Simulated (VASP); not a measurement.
# VSi (rocksalt type) (Fm-3m) in VASP: a series of runs

The runs below take VSi (rocksalt type) through relaxation of cell and atoms, with LDA.

All numbers are computed with VASP 6.6.1; they aren't measurements. Logs are shortened: lines on timing, memory, paths and dates and some standing lists are left out, and cuts for length are marked.

### 1 The cell of the first run

Symmetry: Fm-3m, No. 225, cubic system. Conventional cell: a = 4.517 Å, b = 4.517 Å, c = 4.517 Å, α = 90.00°, β = 90.00°, γ = 90.00°. V (site symmetry m-3m) has 6 Si at 2.26 Å within 3.0 Å. Within 3.0 Å of Si (site symmetry m-3m) lie 6 V at 2.26 Å.

### 2 Relaxation of cell and atoms, LDA, target pressure 39 GPa, at which the enthalpy is minimised

INCAR reads:

```
SYSTEM = VSi
PREC = Accurate
ENCUT = 600
EDIFF = 1E-7
ISMEAR = -1
SIGMA = 0.1
LREAL = .FALSE.
LASPH = .TRUE.
NELM = 100
ALGO = Normal
ISIF = 3
LWAVE = .FALSE.
LCHARG = .FALSE.
GGA = CA
IBRION = 2
NSW = 60
EDIFFG = -0.005
PSTRESS = 390.0
```

KPOINTS reads:

```
Automatic mesh
0
G
  14 14 14
  0 0 0
```

POSCAR reads:

```
VSi
1.0
    0.0000000000      2.2586853212      2.2586853212
    2.2586853212      0.0000000000      2.2586853212
    2.2586853212      2.2586853212      0.0000000000
V Si
1 1
Direct
    0.0000000000      0.0000000000      0.0000000000
    0.5000000000      0.5000000000      0.5000000000
```

Potentials or basis: VASP PAW LDA potentials, release 64 (V_sv, Si).

The run is started by

```
$ cat potpaw_LDA.64/V_sv/POTCAR potpaw_LDA.64/Si/POTCAR > POTCAR
$ mpirun -np 1 vasp_std > vasp.out
```

OUTCAR:

```text
SYSTEM = VSi
   PREC = Accurate
   ENCUT = 600
   EDIFF = 1E-7
   ISMEAR = -1
   LREAL = .FALSE.
   LASPH = .TRUE.
   NELM = 100
   ISIF = 3
   GGA = CA
   IBRION = 2
   NSW = 60
   EDIFFG = -0.005
   PSTRESS = 390.0

 ion  position               nearest neighbor table
   1  0.000  0.000  0.000-   2 2.26   2 2.26   2 2.26   2 2.26   2 2.26   2 2.26
   2  0.500  0.500  0.500-   1 2.26   1 2.26   1 2.26   1 2.26   1 2.26   1 2.26

  LATTYP: Found a face centered cubic cell.
 ALAT       =     4.5173706424

  Lattice vectors:

 A1 = (   0.0000000000,   2.2586853212,   2.2586853212)
 A2 = (   2.2586853212,   0.0000000000,   2.2586853212)
 A3 = (   2.2586853212,   2.2586853212,   0.0000000000)

Analysis of symmetry for initial positions (statically):
=====================================================================
 Subroutine PRICEL returns:
 Original cell was already a primitive cell.

 Routine SETGRP: Setting up the symmetry group for a
 face centered cubic supercell.

 Subroutine GETGRP returns: Found 48 space group operations
 (whereof 48 operations were pure point group operations)
 out of a pool of 48 trial point group operations.

The static configuration has the point symmetry O_h .

Analysis of symmetry for dynamics (positions and initial velocities):
=====================================================================
 Subroutine PRICEL returns:
 Original cell was already a primitive cell.

 Routine SETGRP: Setting up the symmetry group for a
 face centered cubic supercell.

 Subroutine GETGRP returns: Found 48 space group operations
 (whereof 48 operations were pure point group operations)
 out of a pool of 48 trial point group operations.

The dynamic configuration has the point symmetry O_h .

 Subroutine INISYM returns: Found 48 space group operations
 (whereof 48 operations are pure point group operations),
 and found     1 'primitive' translations

----------------------------------------------------------------------------------------

                                     Primitive cell

  volume of cell :      23.0461

  direct lattice vectors                    reciprocal lattice vectors
     0.000000000  2.258685321  2.258685321    -0.221367711  0.221367711  0.221367711
     2.258685321  0.000000000  2.258685321     0.221367711 -0.221367711  0.221367711
     2.258685321  2.258685321  0.000000000     0.221367711  0.221367711 -0.221367711

  length of vectors
     3.194263414  3.194263414  3.194263414     0.383420123  0.383420123  0.383420123

  position of ions in fractional coordinates (direct lattice)
     0.000000000  0.000000000  0.000000000
     0.500000000  0.500000000  0.500000000

  ion indices of the primitive-cell ions
   primitive index   ion index
                 1           1
                 2           2

----------------------------------------------------------------------------------------

 KPOINTS: Automatic mesh

Automatic generation of k-mesh.
 Grid dimensions read from file:
 generate k-points for:   14   14   14

 Generating k-lattice:

  Cartesian coordinates                     Fractional coordinates (reciprocal lattice)
    -0.015811979  0.015811979  0.015811979     0.071428571  0.000000000  0.000000000
     0.015811979 -0.015811979  0.015811979     0.000000000  0.071428571  0.000000000
     0.015811979  0.015811979 -0.015811979     0.000000000  0.000000000  0.071428571

  Length of vectors
     0.027387152  0.027387152  0.027387152

  Shift w.r.t. Gamma in fractional coordinates (k-lattice)
     0.000000000  0.000000000  0.000000000

 Subroutine IBZKPT returns following result:
 ===========================================

 Found    104 irreducible k-points:

 Following reciprocal coordinates:
            Coordinates               Weight
  0.000000  0.000000  0.000000      1.000000
  0.071429  0.000000  0.000000      8.000000
  0.142857  0.000000  0.000000      8.000000
  0.214286  0.000000  0.000000      8.000000
  0.285714  0.000000  0.000000      8.000000
  0.357143  0.000000  0.000000      8.000000
[... 16 lines left out ...]
  0.214286  0.142857  0.000000     24.000000
  0.285714  0.142857  0.000000     24.000000
 [... further k-points ...]
   k-points           NKPTS =    104   k-points in BZ     NKDIM =    104   number of bands    NBANDS=     12
   number of dos      NEDOS =    301   number of ions     NIONS =      2
   total plane-waves  NPLWV =  21952
   dimension x,y,z NGX =    28 NGY =   28 NGZ =   28
   dimension x,y,z NGXF=    56 NGYF=   56 NGZF=   56
   ions per type =               1   1
   NGX,Y,Z   is equivalent  to a cutoff of  14.57, 14.57, 14.57 a.u.
   NGXF,Y,Z  is equivalent  to a cutoff of  29.15, 29.15, 29.15 a.u.
 SYSTEM =  VSi
   PREC   = accura    normal or accurate (medium, high low for compatibility)
   ISTART =      0    job   : 0-new  1-cont  2-samecut
   ICHARG =      2    charge: 1-file 2-atom 10-const
   ISPIN  =      1    spin polarized calculation?
   LNONCOLLINEAR =      F non collinear calculations
   LSORBIT =      F    spin-orbit coupling
   LASPH  =      T    aspherical Exc in radial PAW
   ENCUT  =  600.0 eV  44.10 Ry    6.64 a.u.   6.38  6.38  6.38*2*pi/ulx,y,z
   NELM   =    100;   NELMIN=  2; NELMDL= -5     # of ELM steps
   EDIFF  = 0.1E-06   stopping-criterion for ELM
   LREAL  =      F    real-space projection
   EDIFFG = -.5E-02   stopping-criterion for IOM
   NSW    =     60    number of steps for IOM
   IBRION =      2    ionic relax: 0-MD 1-quasi-New 2-CG
   NFREE  =      1    steps in history (QN), initial steepest desc. (CG)
   ISIF   =      3    stress and relaxation
   ISYM   =      2    0-nonsym 1-usesym 2-fastsym
   POTIM  = 0.5000    time-step for ionic-motion
   TEBEG  =    0.0;   TEEND  =   0.0 temperature during run
   PSTRESS=  390.0 pullay stress
   NELECT =      17.0000    total number of electrons
   NUPDOWN=      -1.0000    fix difference up-down
   EMIN   =  10.00;   EMAX   =-10.00  energy-range for DOS
   EFERMI =   0.00;   METHOD = LEGACY
   ISMEAR =    -1;   SIGMA  =   0.10  broadening in eV -4-tet -1-fermi 0-gaus
   EFERMI_NEDOS =   21; number of points for ismear=-14 and -15
   IALGO  =     38    algorithm
   IMIX   =      4    mixing-type and parameters
     AMIX     =   0.40;   BMIX     =  1.00
     AMIX_MAG =   1.60;   BMIX_MAG =  1.00
  volume/ion in A,a.u.               =      11.52        77.76
  Fermi-wavevector in a.u.,A,eV,Ry     =   1.479195  2.795273 29.769787  2.188018
  Thomas-Fermi vector in A             =   2.593383
   LORBIT       =      0    0 simple, 1 ext, 2 COOP (PROOUT), +10 PAW based schemes
   GGA     = CA    functional components
   LHFCALC =     F    Hartree Fock is set to
   AEXX    =    0.0000 exact exchange contribution
   IVDW    =     0    specifies the selected vdW correction
   LEPSILON=     F    determine dielectric tensor
   LRPA    =     F    only Hartree local field effects (RPA)
 conjugate gradient relaxation of ions
 non-spin polarized calculation
  energy-cutoff  :      600.00
  volume of cell :       23.05
 maximum number of plane-waves:       785
 NGX is ok and might be reduce to    28

--------------------------------------- Ionic step        1  -------------------------------------------

 number of electron      17.0000000 magnetization

 Free energy of the ion-electron system (eV)
  ---------------------------------------------------
  ext. energy  EPLUGINS =         0.00000000
  ---------------------------------------------------
  free energy    TOTEN  =       -15.53413154 eV

  energy without entropy =      -15.49002431  energy(sigma->0) =      -15.51207793

------------------------ aborting loop because EDIFF is reached ----------------------------------------

  FORCE on cell =-STRESS in cart. coord.  units (eV):
  Direction    XX          YY          ZZ          XY          YZ          ZX
  --------------------------------------------------------------------------------------
  -------------------------------------------------------------------------------------
  Total        5.7144233      5.7144233      5.7144233      0.0000000      0.0000000      0.0000000
  in kB      397.2700351    397.2700351    397.2700351      0.0000000      0.0000000      0.0000000
  external PRESSURE =       7.2700351 kB  Pullay stress =     390.0000000 kB
[... 61 lines left out ...]
  enthalpy is  TOTEN    =        -9.9238840524 eV   P V=        5.6524085175

--------------------------------------- Ionic step        3  -------------------------------------------

 number of electron      17.0000000 magnetization

 Free energy of the ion-electron system (eV)
  ---------------------------------------------------
  ext. energy  EPLUGINS =         0.00000000
  ---------------------------------------------------
  free energy    TOTEN  =       -15.54847857 eV

  energy without entropy =      -15.50414744  energy(sigma->0) =      -15.52631300

 E-fermi :  12.4644     XC(G=0): -13.0428

 val. band max:       12.4104291915   @ k =  -0.2857   0.1429   0.0000
 cond. band min:      12.4952794109   @ k =   0.3571   0.0714   0.0000
 fundamental gap:      0.0848502194
 Fermi energy:        12.4643951489

 k-point     1 :       0.0000    0.0000    0.0000
  band No.  band energies     occupation
      1     -50.8172      2.00000
      2     -25.1170      2.00000
      3     -25.1170      2.00000
      4     -25.1170      2.00000
      5      -0.0530      2.00000
      6      11.0026      2.00000
      7      11.0026      2.00000
      8      11.0026      2.00000
      9      11.5918      1.99968
     10      11.5918      1.99968
     11      17.1816      0.00000
     12      17.1816      0.00000
[... 331 lines left out ...]
 k-point    24 :       0.2857    0.1429    0.0000
  band No.  band energies     occupation
      1     -50.8011      2.00000
      2     -25.2311      2.00000
      3     -25.1477      2.00000
      4     -25.1453      2.00000
      5       1.6116      2.00000
      6       9.1126      2.00000
      7       9.6885      2.00000
      8      10.6539      2.00000
      9      11.6655      1.99932
     10      12.3944      1.33637
     11      16.0001      0.00000
     12      17.5363      0.00000

 [... further k-points ...]

------------------------ aborting loop because EDIFF is reached ----------------------------------------

  FORCE on cell =-STRESS in cart. coord.  units (eV):
  Direction    XX          YY          ZZ          XY          YZ          ZX
  --------------------------------------------------------------------------------------
  -------------------------------------------------------------------------------------
  Total        5.6234910      5.6234910      5.6234910      0.0000000      0.0000000      0.0000000
  in kB      389.9604999    389.9604999    389.9604999      0.0000000      0.0000000      0.0000000
  external PRESSURE =      -0.0395001 kB  Pullay stress =     390.0000000 kB
[... 17 lines left out ...]
  FREE ENERGIE OF THE ION-ELECTRON SYSTEM (eV)
  ---------------------------------------------------
  free  energy   TOTEN  =       -15.5484785672 eV

  energy  without entropy=      -15.5041474398  energy(sigma->0) =      -15.52631300

  enthalpy is  TOTEN    =        -9.9244179391 eV   P V=        5.6240606281

 reached required accuracy - stopping structural energy minimisation
```

It took 68 s on 1 thread of Intel Xeon 8481C, shared host; peak memory 0.18 GiB.

Results:

| Quantity | Value |
| --- | --- |
| Free energy | -15.5485 eV |
| Relaxed volume | 11.55 Å³/atom |
| Relaxed cell | a = 3.197 Å, b = 3.197 Å, c = 3.197 Å, α = 60.00°, β = 60.00°, γ = 60.00° |
| Space group after relaxing (to 0.1 Å) | Fm-3m (No. 225) |
| Energy change on relaxing (the run minimises the enthalpy) | -7.2 meV/atom |
| Ionic steps | 3 |
| Pressure after relaxing | 39.0 GPa |
| Band gap on the k mesh | zero (an odd number of electrons rules out a gap without spin polarisation) |

The path:
```
step  energy change (eV)  largest force (eV/Å)  pressure (GPa)  volume (Å³)
   1              0.0000                0.0000           39.73        23.05
   2             -0.0422                0.0000           37.54        23.22
   3             -0.0143                0.0000           39.00        23.10
```

Final structure:
```
V Si
1.0
     0.00000    2.26059    2.26059
     2.26059    0.00000    2.26059
     2.26059    2.26059    0.00000
V Si
1 1
Direct
  0.00000 0.00000 0.00000
  0.50000 0.50000 0.50000
```

Levels at points of the mesh, in eV from the Fermi level:
| k point | band 4 | band 5 | band 6 | band 7 | band 8 | band 9 | band 10 | band 11 | band 12 |
| --- | --- | --- | --- | --- | --- | --- | --- | --- | --- |
| (0.00, 0.00, 0.00) | -37.58 | -12.52 | -1.46 | -1.46 | -1.46 | -0.87 | -0.87 | 4.72 | 4.72 |
| (0.50, 0.00, 0.00) | -37.61 | -7.83 | -7.06 | -3.07 | -3.07 | 0.98 | 0.98 | 2.35 | 6.39 |
| (0.50, 0.50, 0.00) | -37.66 | -8.47 | -4.82 | -3.72 | 0.13 | 0.54 | 0.54 | 1.49 | 1.49 |

Caveat: the cell is relaxed towards a set pressure, so the run minimises the enthalpy, not the energy; an odd number of electrons without spin polarisation forces a metal; a magnetic or distorted state may lie lower.

(Continued in part 2 of 3.)

The gap in the log of VASP goes by the Fermi energy; the results here count the filled bands.